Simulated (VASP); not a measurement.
# Ni in VASP: a series of runs, part 2 of 2

VASP 6.6.1. Earlier steps stand in the parts before.

### Step 3. Single point, LDA, collinear spin, ferromagnetic start

This run uses another cell than the first one, of 9.90 Å³/atom.

Contents of INCAR:

```
SYSTEM = Ni
PREC = Accurate
ENCUT = 520
EDIFF = 1E-7
ISMEAR = 0
SIGMA = 0.1
LREAL = .FALSE.
LASPH = .TRUE.
NELM = 150
ALGO = Normal
ISIF = 2
LWAVE = .FALSE.
LCHARG = .FALSE.
ISPIN = 2
MAGMOM = 0.7 0.7 0.7
LORBIT = 11
LMAXMIX = 4
GGA = CA
NBANDS = 26
```

Contents of KPOINTS:

```
Automatic mesh
0
G
  9 9 17
  0 0 0
```

Contents of POSCAR:

```
Ni
1.0
    4.1210459678      0.0000000000      0.0000000000
   -2.0605229839      3.5689304983      0.0000000000
   -1.3736819893      0.0000000000      2.0187302016
Ni
3
Direct
    0.3333333333      0.6666666667      0.0000000000
    0.0000000000      0.0000000000      0.0000000000
    0.6666666667      0.3333333333      0.0000000000
```

Potentials or basis: VASP PAW LDA potentials, release 64 (Ni).

The run is started by

```bash
> cat potpaw_LDA.64/Ni/POTCAR > POTCAR
> mpirun -np 1 vasp_std > vasp.out
```

OUTCAR:

```text
SYSTEM = Ni
   PREC = Accurate
   ENCUT = 520
   EDIFF = 1E-7
   ISMEAR = 0
   LREAL = .FALSE.
   LASPH = .TRUE.
   NELM = 150
   ISIF = 2
   ISPIN = 2
   LORBIT = 11
   GGA = CA

 ion  position               nearest neighbor table
   1  0.333  0.667  0.000-   2 2.38   3 2.38   3 2.38   2 2.38   2 2.38   3 2.38   2 2.44   2 2.44
                             3 2.44   3 2.44
   2  0.000  0.000  0.000-   1 2.38   3 2.38   3 2.38   1 2.38   3 2.38   1 2.38   1 2.44   3 2.44
                             3 2.44   1 2.44
   3  0.667  0.333  0.000-   1 2.38   2 2.38   1 2.38   2 2.38   2 2.38   1 2.38   2 2.44   1 2.44
                             2 2.44   1 2.44

  LATTYP: Found a base centered monoclinic cell.
 ALAT       =     4.1210459678
 B/A-ratio  =     1.7320508076
 C/A-ratio  =     0.5925138417
 COS(beta)  =    -0.5625747618

  Lattice vectors:

 A1 = (   2.0605229839,  -3.5689304983,   0.0000000000)
 A2 = (   2.0605229839,   3.5689304983,   0.0000000000)
 A3 = (  -1.3736819893,   0.0000000000,   2.0187302016)

Analysis of symmetry for initial positions (statically):
=====================================================================
 Subroutine PRICEL returns following result:

  LATTYP: Found a trigonal (rhomboedric) cell.
 ALAT       =     2.4417767782
 COS(alpha) =     0.5252644562
[... 12 lines left out ...]
 Subroutine GETGRP returns: Found  4 space group operations
 (whereof  4 operations were pure point group operations)
 out of a pool of  4 trial point group operations.

The static configuration has the point symmetry C_2h.

Analysis of symmetry for dynamics (positions and initial velocities):
=====================================================================
 Subroutine PRICEL returns following result:

  LATTYP: Found a trigonal (rhomboedric) cell.
 ALAT       =     2.4417767782
 COS(alpha) =     0.5252644562
[... 12 lines left out ...]
 Subroutine GETGRP returns: Found  4 space group operations
 (whereof  4 operations were pure point group operations)
 out of a pool of  4 trial point group operations.

The dynamic configuration has the point symmetry C_2h.

Analysis of structural, dynamic, and magnetic symmetry:
=====================================================================
 Subroutine PRICEL returns following result:

  LATTYP: Found a trigonal (rhomboedric) cell.
 ALAT       =     2.4417767782
 COS(alpha) =     0.5252644562
[... 12 lines left out ...]
 Subroutine GETGRP returns: Found  4 space group operations
 (whereof  4 operations were pure point group operations)
 out of a pool of  4 trial point group operations.

The overall configuration has the point symmetry C_2h.

 Subroutine INISYM returns: Found  4 space group operations
 (whereof  4 operations are pure point group operations),
 and found     3 'primitive' translations

----------------------------------------------------------------------------------------

                                     Primitive cell

  volume of cell :       9.8970

  direct lattice vectors                    reciprocal lattice vectors
     0.686840994  1.189643500  2.018730202     0.242656842  0.420293979  0.165120298
    -1.373681989  0.000000000  2.018730202    -0.485313684 -0.000000000  0.165120298
     0.686840994 -1.189643499  2.018730202     0.242656842 -0.420293979  0.165120298

  length of vectors
     2.441776778  2.441776778  2.441776778     0.512634455  0.512634455  0.512634455

  position of ions in fractional coordinates (direct lattice)
[... 76 lines left out ...]
   NELM   =    150;   NELMIN=  2; NELMDL= -5     # of ELM steps
   EDIFF  = 0.1E-06   stopping-criterion for ELM
   LREAL  =      F    real-space projection
   EDIFFG = 0.1E-05   stopping-criterion for IOM
   NSW    =      0    number of steps for IOM
   IBRION =     -1    ionic relax: 0-MD 1-quasi-New 2-CG
   NFREE  =      0    steps in history (QN), initial steepest desc. (CG)
   ISIF   =      2    stress and relaxation
   ISYM   =      2    0-nonsym 1-usesym 2-fastsym
   POTIM  = 0.5000    time-step for ionic-motion
   TEBEG  =    0.0;   TEEND  =   0.0 temperature during run
   PSTRESS=    0.0 pullay stress
   NELECT =      30.0000    total number of electrons
   NUPDOWN=      -1.0000    fix difference up-down
   EMIN   =  10.00;   EMAX   =-10.00  energy-range for DOS
   EFERMI =   0.00;   METHOD = LEGACY
   ISMEAR =     0;   SIGMA  =   0.10  broadening in eV -4-tet -1-fermi 0-gaus
   EFERMI_NEDOS =   21; number of points for ismear=-14 and -15
   IALGO  =     38    algorithm
   IMIX   =      4    mixing-type and parameters
     AMIX     =   0.40;   BMIX     =  1.00
     AMIX_MAG =   1.60;   BMIX_MAG =  1.00
  volume/ion in A,a.u.               =       9.90        66.79
  Fermi-wavevector in a.u.,A,eV,Ry     =   1.642759  3.104365 36.717479  2.698659
  Thomas-Fermi vector in A             =   2.733008
   LORBIT       =     11    0 simple, 1 ext, 2 COOP (PROOUT), +10 PAW based schemes
   GGA     = CA    functional components
   LHFCALC =     F    Hartree Fock is set to
   AEXX    =    0.0000 exact exchange contribution
   IVDW    =     0    specifies the selected vdW correction
   LEPSILON=     F    determine dielectric tensor
   LRPA    =     F    only Hartree local field effects (RPA)
 spin polarized calculation
 Gauss-broadening in eV      SIGMA  =   0.10
  energy-cutoff  :      520.00
  volume of cell :       29.69
 maximum number of plane-waves:       815
   NGX = 15   NGY = 15   NGZ =  9

 number of electron      30.0000004 magnetization       1.6637413

 Free energy of the ion-electron system (eV)
  ---------------------------------------------------
  ext. energy  EPLUGINS =         0.00000000
  ---------------------------------------------------
  free energy    TOTEN  =       -19.71507774 eV

  energy without entropy =      -19.68783216  energy(sigma->0) =      -19.70145495

 E-fermi :  10.4422     XC(G=0): -14.1811

 val. band max:       10.4418367062   @ k =  -0.3333   0.4444   0.1176
 cond. band min:      10.4424772710   @ k =   0.3333   0.2222   0.1176
 fundamental gap:      0.0006405649
 Fermi energy:        10.4421518034

 spin component 1

 k-point     1 :       0.0000    0.0000    0.0000
  band No.  band energies     occupation
      1       0.7901      1.00000
      2       6.4826      1.00000
      3       6.4826      1.00000
      4       6.6848      1.00000
      5       6.6848      1.00000
      6       7.6101      1.00000
[... 685 lines left out ...]
     25      30.0388      0.00000
     26      31.6513      0.00000

 [... further k-points ...]

 spin component 2

 k-point     1 :       0.0000    0.0000    0.0000
  band No.  band energies     occupation
      1       0.8319      1.00000
      2       6.9194      1.00000
      3       6.9194      1.00000
      4       7.0353      1.00000
      5       7.0353      1.00000
      6       8.0828      1.00000
[... 685 lines left out ...]
     25      30.1444      0.00000
     26      31.8677      0.00000

 [... further k-points ...]

------------------------ aborting loop because EDIFF is reached ----------------------------------------

  FORCE on cell =-STRESS in cart. coord.  units (eV):
  Direction    XX          YY          ZZ          XY          YZ          ZX
  --------------------------------------------------------------------------------------
  -------------------------------------------------------------------------------------
  Total        1.4712253      1.4697791     -0.8766044      0.0000000      0.0000000     -0.0040210
  in kB       79.3900229     79.3119832    -47.3031890      0.0000000      0.0000000     -0.2169826
  external PRESSURE =      37.1329390 kB  Pullay stress =       0.0000000 kB

 VOLUME and BASIS-vectors are now :
 -----------------------------------------------------------------------------
  energy-cutoff  :      520.00
  volume of cell :       29.69
      direct lattice vectors                 reciprocal lattice vectors
     4.121045968  0.000000000  0.000000000     0.242656842  0.140097993  0.165120298
    -2.060522984  3.568930498  0.000000000     0.000000000  0.280195986  0.000000000
    -1.373681989  0.000000000  2.018730202     0.000000000  0.000000000  0.495360895

 POSITION                                       TOTAL-FORCE (eV/Angst)
 -----------------------------------------------------------------------------------
     -0.00000      2.37929      0.00000        -0.000000     -0.000000      0.000000
      0.00000      0.00000      0.00000         0.000000     -0.000000      0.000000
      2.06052      1.18964      0.00000        -0.000000      0.000000     -0.000000
 -----------------------------------------------------------------------------------
    total drift:                                0.000000      0.000000     -0.000000

  FREE ENERGIE OF THE ION-ELECTRON SYSTEM (eV)
  ---------------------------------------------------
  free  energy   TOTEN  =       -19.7150777391 eV

  energy  without entropy=      -19.6878321590  energy(sigma->0) =      -19.70145495

 total charge

# of ion       s       p       d       tot
------------------------------------------
    1        0.542   0.585   8.380   9.507
    2        0.542   0.585   8.380   9.507
    3        0.542   0.585   8.380   9.507
--------------------------------------------------
tot          1.625   1.756  25.139  28.520

 magnetization (x)

# of ion       s       p       d       tot
------------------------------------------
    1       -0.005  -0.019   0.578   0.554
    2       -0.005  -0.019   0.578   0.554
    3       -0.005  -0.019   0.578   0.554
--------------------------------------------------
tot         -0.016  -0.057   1.735   1.662
```

It took 4 min on 1 thread of AMD EPYC 9R45 (Zen 5), shared host; peak memory 0.42 GiB.

What came out:

```
Free energy                                           : -19.7151 eV
Pressure                                              : 3.7 GPa
Net moment                                            : 1.66 μB per cell
Site moments                                          : Ni +0.55 μB
Valence electrons inside the program's atomic spheres : Ni 9.51
```

Caveat: the stress differs along the axes, from -5 to 8 GPa.
